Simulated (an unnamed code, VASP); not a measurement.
Two plane-wave programs on Ge3N4

```
CELL_PARAMETERS angstrom
0.00000 4.16835 4.16835
4.16835 0.00000 4.16835
4.16835 4.16835 0.00000
ATOMIC_POSITIONS crystal
Ge 0.12500 0.12500 0.12500
Ge 0.62500 0.12500 0.12500
Ge 0.12500 0.12500 0.62500
Ge 0.12500 0.62500 0.12500
Ge 0.50000 0.50000 0.50000
Ge 0.75000 0.75000 0.75000
N 0.88320 0.88320 0.88320
N 0.89960 0.36680 0.36680
N 0.88320 0.88320 0.35040
N 0.36680 0.89960 0.36680
N 0.35040 0.88320 0.88320
N 0.36680 0.36680 0.36680
N 0.88320 0.35040 0.88320
N 0.36680 0.36680 0.89960
```

Change from the starting cell: volume scaled by 1.01, ions relaxed.

Alike in both runs: task relaxation of the atoms; functional PBE; k mesh 6 × 6 × 6; occupations fermi-dirac, width 0.02 eV; no spin polarisation.

|  | VASP | unnamed code |
| --- | --- | --- |
| version | VASP 6.6.1 | unnamed code |
| potentials or method | VASP PAW PBE potentials, release 64 (Ge_d, N) | plane-wave PAW, scalar-relativistic |
| plane-wave cutoff (eV) | 520 | 420 |
| valence electrons in the cell | 124 | 124 |

The unnamed code gave:

```
gap on the k mesh at the Fermi level, each at its own relaxed structure (eV) : 1.77
```

Problem. Estimate VASP's values.

Solution. gap on the k mesh at the Fermi level, each at its own relaxed structure (eV): 1.78.

The unnamed code's warnings: stress scf threshold loose.

Cost of the runs:

|  | VASP | unnamed code |
| --- | --- | --- |
| wall time | not given | 11 s |
| run on | 4 cores (one MPI rank each) | 1 thread |
| processor | AMD EPYC 7R13 (Zen 3) | Intel Xeon 6975P-C (Granite Rapids) |
| launch command | `mpirun -np 4 vasp_std > vasp.out` | `dft run input.yaml --threads 1 --pin off --max-ram 3072MiB --backend cpu --events-out ev --progress --plain --runs-dir out` |

Each time is that of a single run on a host shared with other jobs, which can slow it. The unnamed code's time covers its whole relaxation, of 2 steps. The unnamed code was a development build.
